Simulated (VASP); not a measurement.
# GaN (F-43m) in VASP: single point with PBE

Aim: the single point of GaN with PBE.

All numbers are computed with VASP 6.6.1; they aren't measurements. Logs are shortened: lines on timing, memory, paths and dates and some standing lists are left out, and cuts for length are marked.

## (1) The cell of the first run

It takes space group F-43m (No. 216, cubic). The conventional cell has a = 4.548 Å, b = 4.548 Å, c = 4.548 Å, α = 90.00°, β = 90.00°, γ = 90.00°. Within 2.6 Å of Ga (site symmetry -43m) lie 4 N at 1.97 Å. Within 2.6 Å of N (site symmetry -43m) lie 4 Ga at 1.97 Å.

## (2) Single point, PBE

INCAR reads:

```
ALGO = Normal ; EDIFF = 1E-6
ENCUT = 600 ; GGA = PE
GGA_COMPAT = F ; ISIF = 2
ISMEAR = 0 ; LASPH = T
LCHARG = T ; LELF = T
LREAL = F ; LVHAR = T
LWAVE = F ; NBANDS = 16
NELM = 120 ; PREC = Accurate
SIGMA = 0.02
```

KPOINTS reads:

```
k-points
0
Gamma
  12 12 12
```

POSCAR reads:

```
GaN
1.0
    0.0000000000      2.2742265177      2.2742265177
    2.2742265177      0.0000000000      2.2742265177
    2.2742265177      2.2742265177      0.0000000000
Ga N
1 1
Direct
    0.0000000000      0.0000000000      0.0000000000
    0.7500000000      0.7500000000      0.7500000000
```

Potentials or basis: VASP PAW PBE potentials, release 64 (Ga_d, N).

Started as:

```bash
> cat potpaw_PBE.64/Ga_d/POTCAR potpaw_PBE.64/N/POTCAR > POTCAR
> mpirun -np 1 vasp_std > vasp.out
```

OUTCAR:

```text
EDIFF = 1E-6
   ENCUT = 600
   GGA = PE
   ISIF = 2
   ISMEAR = 0
   LASPH = T
   LREAL = F
   NELM = 120
   PREC = Accurate

 ion  position               nearest neighbor table
   1  0.000  0.000  0.000-   2 1.97   2 1.97   2 1.97   2 1.97
   2  0.750  0.750  0.750-   1 1.97   1 1.97   1 1.97   1 1.97

  LATTYP: Found a face centered cubic cell.
 ALAT       =     4.5484530354

  Lattice vectors:

 A1 = (   0.0000000000,   2.2742265177,   2.2742265177)
 A2 = (   2.2742265177,   0.0000000000,   2.2742265177)
 A3 = (   2.2742265177,   2.2742265177,   0.0000000000)

Analysis of symmetry for initial positions (statically):
=====================================================================
 Subroutine PRICEL returns:
 Original cell was already a primitive cell.

 Routine SETGRP: Setting up the symmetry group for a
 face centered cubic supercell.

 Subroutine GETGRP returns: Found 24 space group operations
 (whereof 24 operations were pure point group operations)
 out of a pool of 48 trial point group operations.

The static configuration has the point symmetry T_d .

Analysis of symmetry for dynamics (positions and initial velocities):
=====================================================================
 Subroutine PRICEL returns:
 Original cell was already a primitive cell.

 Routine SETGRP: Setting up the symmetry group for a
 face centered cubic supercell.

 Subroutine GETGRP returns: Found 24 space group operations
 (whereof 24 operations were pure point group operations)
 out of a pool of 48 trial point group operations.

The dynamic configuration has the point symmetry T_d .

 Subroutine INISYM returns: Found 24 space group operations
 (whereof 24 operations are pure point group operations),
 and found     1 'primitive' translations

----------------------------------------------------------------------------------------

                                     Primitive cell

  volume of cell :      23.5251

  direct lattice vectors                    reciprocal lattice vectors
     0.000000000  2.274226518  2.274226518    -0.219854969  0.219854969  0.219854969
     2.274226518  0.000000000  2.274226518     0.219854969 -0.219854969  0.219854969
     2.274226518  2.274226518  0.000000000     0.219854969  0.219854969 -0.219854969

  length of vectors
     3.216241985  3.216241985  3.216241985     0.380799976  0.380799976  0.380799976

  position of ions in fractional coordinates (direct lattice)
     0.000000000  0.000000000  0.000000000
     0.750000000  0.750000000  0.750000000

  ion indices of the primitive-cell ions
   primitive index   ion index
                 1           1
                 2           2

----------------------------------------------------------------------------------------

 KPOINTS: k-points

Automatic generation of k-mesh.
 Grid dimensions read from file:
 generate k-points for:   12   12   12

 Generating k-lattice:

  Cartesian coordinates                     Fractional coordinates (reciprocal lattice)
    -0.018321247  0.018321247  0.018321247     0.083333333  0.000000000  0.000000000
     0.018321247 -0.018321247  0.018321247     0.000000000  0.083333333  0.000000000
     0.018321247  0.018321247 -0.018321247     0.000000000  0.000000000  0.083333333

  Length of vectors
     0.031733331  0.031733331  0.031733331

  Shift w.r.t. Gamma in fractional coordinates (k-lattice)
     0.000000000  0.000000000  0.000000000

 Subroutine IBZKPT returns following result:
 ===========================================

 Found     72 irreducible k-points:

 Following reciprocal coordinates:
            Coordinates               Weight
  0.000000  0.000000  0.000000      1.000000
  0.083333  0.000000  0.000000      8.000000
  0.166667  0.000000  0.000000      8.000000
  0.250000  0.000000  0.000000      8.000000
  0.333333  0.000000  0.000000      8.000000
  0.416667  0.000000  0.000000      8.000000
[... 16 lines left out ...]
  0.500000  0.166667  0.000000     24.000000
 -0.416667  0.166667  0.000000     24.000000
 [... further k-points ...]
   k-points           NKPTS =     72   k-points in BZ     NKDIM =     72   number of bands    NBANDS=     16
   number of dos      NEDOS =    301   number of ions     NIONS =      2
   total plane-waves  NPLWV =  21952
   dimension x,y,z NGX =    28 NGY =   28 NGZ =   28
   dimension x,y,z NGXF=    56 NGYF=   56 NGZF=   56
   ions per type =               1   1
   NGX,Y,Z   is equivalent  to a cutoff of  14.47, 14.47, 14.47 a.u.
   NGXF,Y,Z  is equivalent  to a cutoff of  28.95, 28.95, 28.95 a.u.
 SYSTEM =  unknown system
   PREC   = accura    normal or accurate (medium, high low for compatibility)
   ISTART =      0    job   : 0-new  1-cont  2-samecut
   ICHARG =      2    charge: 1-file 2-atom 10-const
   ISPIN  =      1    spin polarized calculation?
   LNONCOLLINEAR =      F non collinear calculations
   LSORBIT =      F    spin-orbit coupling
   LASPH  =      T    aspherical Exc in radial PAW
   ENCUT  =  600.0 eV  44.10 Ry    6.64 a.u.   6.42  6.42  6.42*2*pi/ulx,y,z
   NELM   =    120;   NELMIN=  2; NELMDL= -5     # of ELM steps
   EDIFF  = 0.1E-05   stopping-criterion for ELM
   LREAL  =      F    real-space projection
   EDIFFG = 0.1E-04   stopping-criterion for IOM
   NSW    =      0    number of steps for IOM
   IBRION =     -1    ionic relax: 0-MD 1-quasi-New 2-CG
   NFREE  =      0    steps in history (QN), initial steepest desc. (CG)
   ISIF   =      2    stress and relaxation
   ISYM   =      2    0-nonsym 1-usesym 2-fastsym
   POTIM  = 0.5000    time-step for ionic-motion
   TEBEG  =    0.0;   TEEND  =   0.0 temperature during run
   PSTRESS=    0.0 pullay stress
   NELECT =      18.0000    total number of electrons
   NUPDOWN=      -1.0000    fix difference up-down
   EMIN   =  10.00;   EMAX   =-10.00  energy-range for DOS
   EFERMI =   0.00;   METHOD = LEGACY
   ISMEAR =     0;   SIGMA  =   0.02  broadening in eV -4-tet -1-fermi 0-gaus
   EFERMI_NEDOS =   21; number of points for ismear=-14 and -15
   IALGO  =     38    algorithm
   IMIX   =      4    mixing-type and parameters
     AMIX     =   0.40;   BMIX     =  1.00
     AMIX_MAG =   1.60;   BMIX_MAG =  1.00
  volume/ion in A,a.u.               =      11.76        79.38
  Fermi-wavevector in a.u.,A,eV,Ry     =   1.497345  2.829572 30.504844  2.242043
  Thomas-Fermi vector in A             =   2.609245
   LORBIT       =      0    0 simple, 1 ext, 2 COOP (PROOUT), +10 PAW based schemes
   GGA     = PE    functional components
   LHFCALC =     F    Hartree Fock is set to
   AEXX    =    0.0000 exact exchange contribution
   IVDW    =     0    specifies the selected vdW correction
   LEPSILON=     F    determine dielectric tensor
   LRPA    =     F    only Hartree local field effects (RPA)
 non-spin polarized calculation
 Gauss-broadening in eV      SIGMA  =   0.02
  energy-cutoff  :      600.00
  volume of cell :       23.53
 maximum number of plane-waves:       817
 NGX is ok and might be reduce to    28

 number of electron      18.0000002 magnetization

 Free energy of the ion-electron system (eV)
  ---------------------------------------------------
  ext. energy  EPLUGINS =         0.00000000
  ---------------------------------------------------
  free energy    TOTEN  =       -12.15511332 eV

  energy without entropy =      -12.15511332  energy(sigma->0) =      -12.15511332

 E-fermi :   5.0950     XC(G=0): -11.5210

 val. band max:        4.9869099482   @ k =   0.0000   0.0000   0.0000
 cond. band min:       6.5341188963   @ k =   0.0000   0.0000   0.0000
 fundamental gap:      1.5472089481
 Fermi energy:         5.0949547487

 k-point     1 :       0.0000    0.0000    0.0000
  band No.  band energies     occupation
      1     -10.7166      2.00000
      2      -8.4359      2.00000
      3      -8.4359      2.00000
      4      -8.4359      2.00000
      5      -8.1431      2.00000
      6      -8.1431      2.00000
[... 8 lines left out ...]
     15      23.6344      0.00000
     16      23.6344      0.00000

 k-point     2 :       0.0833    0.0000    0.0000
  band No.  band energies     occupation
      1     -10.6439      2.00000
      2      -8.4271      2.00000
      3      -8.4271      2.00000
      4      -8.4083      2.00000
      5      -8.1440      2.00000
      6      -8.1440      2.00000
[... 8 lines left out ...]
     15      22.5752      0.00000
     16      22.5752      0.00000

 k-point     3 :       0.1667    0.0000    0.0000
  band No.  band energies     occupation
      1     -10.4513      2.00000
      2      -8.4047      2.00000
      3      -8.4047      2.00000
      4      -8.3028      2.00000
      5      -8.1443      2.00000
      6      -8.1443      2.00000
[... 8 lines left out ...]
     15      21.7223      0.00000
     16      21.7223      0.00000

 k-point     4 :       0.2500    0.0000    0.0000
  band No.  band energies     occupation
      1     -10.2152      2.00000
      2      -8.3799      2.00000
      3      -8.3799      2.00000
      4      -8.1384      2.00000
      5      -8.1384      2.00000
      6      -8.0594      2.00000
[... 8 lines left out ...]
     15      21.6680      0.00000
     16      21.6680      0.00000
[... 324 lines left out ...]
 k-point    22 :       0.4167    0.1667    0.0000
  band No.  band energies     occupation
      1      -9.9030      2.00000
      2      -8.3434      2.00000
      3      -8.3058      2.00000
      4      -8.1898      2.00000
      5      -8.0961      2.00000
      6      -7.2562      2.00000
[... 8 lines left out ...]
     15      24.0122      0.00000
     16      25.1888      0.00000

 k-point    23 :       0.5000    0.1667    0.0000
  band No.  band energies     occupation
      1      -9.8496      2.00000
      2      -8.3462      2.00000
      3      -8.3040      2.00000
      4      -8.1604      2.00000
      5      -8.0969      2.00000
      6      -6.8176      2.00000
[... 8 lines left out ...]
     15      24.0948      0.00000
     16      24.9826      0.00000

 k-point    24 :      -0.4167    0.1667    0.0000
  band No.  band energies     occupation
      1      -9.8441      2.00000
      2      -8.3480      2.00000
      3      -8.3075      2.00000
      4      -8.1399      2.00000
      5      -8.1130      2.00000
      6      -6.7324      2.00000
[... 8 lines left out ...]
     15      23.5239      0.00000
     16      24.2396      0.00000

 [... further k-points ...]
[... 5 lines left out ...]
  --------------------------------------------------------------------------------------
  -------------------------------------------------------------------------------------
  Total       -0.0053782     -0.0053782     -0.0053782      0.0000000      0.0000000     -0.0000000
  in kB       -0.3662828     -0.3662828     -0.3662828      0.0000000      0.0000000     -0.0000000
  external PRESSURE =      -0.3662828 kB  Pullay stress =       0.0000000 kB

 VOLUME and BASIS-vectors are now :
 -----------------------------------------------------------------------------
  energy-cutoff  :      600.00
  volume of cell :       23.53
      direct lattice vectors                 reciprocal lattice vectors
     0.000000000  2.274226518  2.274226518    -0.219854969  0.219854969  0.219854969
     2.274226518  0.000000000  2.274226518     0.219854969 -0.219854969  0.219854969
     2.274226518  2.274226518  0.000000000     0.219854969  0.219854969 -0.219854969

 POSITION                                       TOTAL-FORCE (eV/Angst)
 -----------------------------------------------------------------------------------
      0.00000      0.00000      0.00000         0.000000     -0.000000     -0.000000
      3.41134      3.41134      3.41134        -0.000000      0.000000      0.000000
 -----------------------------------------------------------------------------------
    total drift:                               -0.000000     -0.000000     -0.000000

  FREE ENERGIE OF THE ION-ELECTRON SYSTEM (eV)
  ---------------------------------------------------
  free  energy   TOTEN  =       -12.1551133192 eV

  energy  without entropy=      -12.1551133192  energy(sigma->0) =      -12.15511332
```

It took 37 s on 1 thread of Intel Xeon 8259CL, shared host; peak memory 0.18 GiB.

What came out:

* Free energy: -12.1551 eV
* Pressure: 0.0 GPa
* Band gap on the k mesh: 1.55 eV
